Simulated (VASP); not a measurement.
# O2 in VASP: a series of runs, part 2 of 2

VASP 6.6.1.

## 3. Relaxation of the atoms, PBEsol, collinear spin, ferromagnetic start

Input file INCAR:

```
SYSTEM = O
PREC     = Accurate       ! precision mode
ENCUT    = 520            ! plane-wave cutoff, eV
EDIFF    = 1E-6           ! SCF threshold, eV
ISMEAR   = -1             ! smearing method
SIGMA    = 0.02           ! smearing width, eV
LREAL    = .False.        ! projectors in reciprocal space
LASPH    = .True.         ! aspherical terms in the spheres
NELM     = 150            ! most SCF steps
ALGO     = Normal         ! electronic algorithm
ISIF     = 2              ! what is computed and relaxed
LWAVE    = .False.        ! write WAVECAR
LCHARG   = .False.        ! write CHGCAR
ISPIN    = 2              ! spin polarisation
MAGMOM   = 1 1            ! initial moments
LORBIT   = 11             ! projections on sites
GGA      = PS             ! functional
IBRION   = 2              ! ionic algorithm
NSW      = 80             ! ionic steps
EDIFFG   = -0.01          ! ionic threshold
```

Input file KPOINTS:

```
Automatic mesh
0
Gamma
  1 1 1
  0 0 0
```

Input file POSCAR:

```
O
1.0
    9.0000000000      0.0000000000      0.0000000000
    0.0000000000      9.5000000000      0.0000000000
    0.0000000000      0.0000000000     10.0000000000
O
2
Direct
    0.5000000000      0.5000000000      0.4385000000
    0.5000000000      0.5000000000      0.5615000000
```

Potentials or basis: VASP PAW PBE potentials, release 64 (O).

The run is started by

```console
> cat potpaw_PBE.64/O/POTCAR > POTCAR
> mpirun -np 1 vasp_gam > vasp.out
```

OUTCAR:

```text
SYSTEM = O
   PREC = Accurate
   ENCUT = 520
   EDIFF = 1E-6
   ISMEAR = -1
   LREAL = .False.
   LASPH = .True.
   NELM = 150
   ISIF = 2
   ISPIN = 2
   LORBIT = 11
   GGA = PS
   IBRION = 2
   NSW = 80
   EDIFFG = -0.01

 ion  position               nearest neighbor table
   1  0.500  0.500  0.438-   2 1.23
   2  0.500  0.500  0.562-   1 1.23

  LATTYP: Found a simple orthorhombic cell.
 ALAT       =     9.0000000000
 B/A-ratio  =     1.0555555556
 C/A-ratio  =     1.1111111111

  Lattice vectors:

 A1 = (   9.0000000000,   0.0000000000,   0.0000000000)
 A2 = (   0.0000000000,   9.5000000000,   0.0000000000)
 A3 = (   0.0000000000,   0.0000000000,  10.0000000000)

Analysis of symmetry for initial positions (statically):
=====================================================================
 Subroutine PRICEL returns:
 Original cell was already a primitive cell.

 Routine SETGRP: Setting up the symmetry group for a
 simple orthorhombic supercell.

 Subroutine GETGRP returns: Found  8 space group operations
 (whereof  8 operations were pure point group operations)
 out of a pool of  8 trial point group operations.

The static configuration has the point symmetry D_2h.

Analysis of symmetry for dynamics (positions and initial velocities):
=====================================================================
 Subroutine PRICEL returns:
 Original cell was already a primitive cell.

 Routine SETGRP: Setting up the symmetry group for a
 simple orthorhombic supercell.

 Subroutine GETGRP returns: Found  8 space group operations
 (whereof  8 operations were pure point group operations)
 out of a pool of  8 trial point group operations.

The dynamic configuration has the point symmetry D_2h.

Analysis of structural, dynamic, and magnetic symmetry:
[... 119 lines left out ...]
 spin polarized calculation
  energy-cutoff  :      520.00
  volume of cell :      855.00
 maximum number of plane-waves:     11510
 NGX is ok and might be reduce to    70

--------------------------------------- Ionic step        1  -------------------------------------------

 number of electron      12.0000001 magnetization       2.0000001

 Free energy of the ion-electron system (eV)
  ---------------------------------------------------
  ext. energy  EPLUGINS =         0.00000000
  ---------------------------------------------------
  free energy    TOTEN  =       -10.27744387 eV

  energy without entropy =      -10.27744387  energy(sigma->0) =      -10.27744387

------------------------ aborting loop because EDIFF is reached ----------------------------------------

  FORCE on cell =-STRESS in cart. coord.  units (eV):
  Direction    XX          YY          ZZ          XY          YZ          ZX
  --------------------------------------------------------------------------------------
  -------------------------------------------------------------------------------------
  Total       -0.0707043     -0.0704893     -0.3335331      0.0000000      0.0000000      0.0000000
  in kB       -0.1324921     -0.1320894     -0.6250048      0.0000000      0.0000000      0.0000000
  external PRESSURE =      -0.2965288 kB  Pullay stress =       0.0000000 kB
[... 59 lines left out ...]
--------------------------------------- Ionic step        3  -------------------------------------------

 number of electron      12.0000002 magnetization       2.0000001

 Free energy of the ion-electron system (eV)
  ---------------------------------------------------
  ext. energy  EPLUGINS =         0.00000000
  ---------------------------------------------------
  free energy    TOTEN  =       -10.27773975 eV

  energy without entropy =      -10.27773975  energy(sigma->0) =      -10.27773975

 E-fermi :  -6.2184     XC(G=0):  -0.6433

 val. band max:       -6.7594973614   @ k =   0.0000   0.0000   0.0000
 cond. band min:      -4.4982602456   @ k =   0.0000   0.0000   0.0000
 fundamental gap:      2.2612371158
 Fermi energy:        -6.2183756580

 spin component 1

 k-point     1 :       0.0000    0.0000    0.0000
  band No.  band energies     occupation
      1     -32.4959      1.00000
      2     -20.3497      1.00000
      3     -13.3220      1.00000
      4     -13.2224      1.00000
      5     -13.2224      1.00000
      6      -6.7595      1.00000
      7      -6.7595      1.00000
      8      -0.2767      0.00000
      9       0.9031      0.00000
     10       1.2504      0.00000
     11       1.2835      0.00000
 Fermi energy:        -6.2183756580

 spin component 2

 k-point     1 :       0.0000    0.0000    0.0000
  band No.  band energies     occupation
      1     -31.2369      1.00000
      2     -18.5670      1.00000
      3     -12.3015      1.00000
      4     -11.3842      1.00000
      5     -11.3842      1.00000
      6      -4.4983      0.00000
      7      -4.4982      0.00000
      8      -0.1761      0.00000
      9       1.1366      0.00000
     10       1.3014      0.00000
     11       1.4056      0.00000
[... 27 lines left out ...]
  FREE ENERGIE OF THE ION-ELECTRON SYSTEM (eV)
  ---------------------------------------------------
  free  energy   TOTEN  =       -10.2777397503 eV

  energy  without entropy=      -10.2777397503  energy(sigma->0) =      -10.27773975

 reached required accuracy - stopping structural energy minimisation

 total charge

# of ion       s       p       d       tot
------------------------------------------
    1        1.609   3.281   0.000   4.890
    2        1.609   3.281   0.000   4.890
--------------------------------------------------
tot          3.217   6.563   0.000   9.780

 magnetization (x)

# of ion       s       p       d       tot
------------------------------------------
    1        0.009   0.800   0.000   0.809
    2        0.009   0.800   0.000   0.809
--------------------------------------------------
tot          0.018   1.600   0.000   1.618
```

OSZICAR:

```text
N       E                     dE             d eps       ncg     rms          rms(c)
DAV:   1     0.140476423263E+03    0.14048E+03   -0.28518E+03    52   0.593E+02
DAV:   2     0.396229060181E+02   -0.10085E+03   -0.93275E+02    74   0.104E+02
[... 45 lines left out ...]
DAV:   8    -0.102777172024E+02   -0.56963E-05   -0.17842E-07    47   0.319E-03    0.711E-04
DAV:   9    -0.102777266165E+02   -0.94142E-05   -0.48173E-07    47   0.382E-03    0.362E-04
DAV:  10    -0.102777314816E+02   -0.48651E-05   -0.10251E-07    44   0.206E-03    0.285E-04
DAV:  11    -0.102777368337E+02   -0.53520E-05   -0.20534E-07    47   0.247E-03    0.124E-04
DAV:  12    -0.102777389773E+02   -0.21436E-05   -0.34650E-08    50   0.108E-03    0.845E-05
DAV:  13    -0.102777397503E+02   -0.77302E-06   -0.70012E-09    47   0.552E-04
   3 F= -.10277740E+02 E0= -.10277740E+02  d E =-.295881E-03  mag=     2.0000
```

CONTCAR:

```text
O
   1.00000000000000
     9.0000000000000000    0.0000000000000000    0.0000000000000000
     0.0000000000000000    9.5000000000000000    0.0000000000000000
     0.0000000000000000    0.0000000000000000   10.0000000000000000
  O
     2
Direct
     0.5000000000000000    0.5000000000000000    0.4386408782136667
     0.5000000000000000    0.5000000000000000    0.5613591217863333

  0.00000000E+00  0.00000000E+00  0.00000000E+00
  0.00000000E+00  0.00000000E+00  0.00000000E+00
```

Run time: 9.3 min. Hardware: 1 thread of Intel Xeon 8259CL, shared host; peak memory 1.1 GiB.

Results:

```
Free energy                                           : -10.2777 eV
Energy gained by relaxing                             : 0.1 meV/atom
Ionic steps                                           : 3
Gap between the frontier levels                       : 2.26 eV
Net moment                                            : 2.00 μB per cell
Site moments                                          : O +0.81 μB
Valence electrons inside the program's atomic spheres : O 4.89
```

Step by step:
```csv
step,energy change (eV),largest force (eV/Å),pressure (GPa)
1,0.0000,0.2102,-0.03
2,0.0117,1.4065,0.09
3,-0.0003,0.0001,-0.01
```

Final structure:
```
O
1.0
     9.00000    0.00000    0.00000
     0.00000    9.50000    0.00000
     0.00000    0.00000   10.00000
O
2
Direct
  0.50000 0.50000 0.43864
  0.50000 0.50000 0.56136
```

Caveat: the standard files for N, O and F lose accuracy on very short bonds; the PAW data sets were made with another functional, which shifts forces and pressure a little.
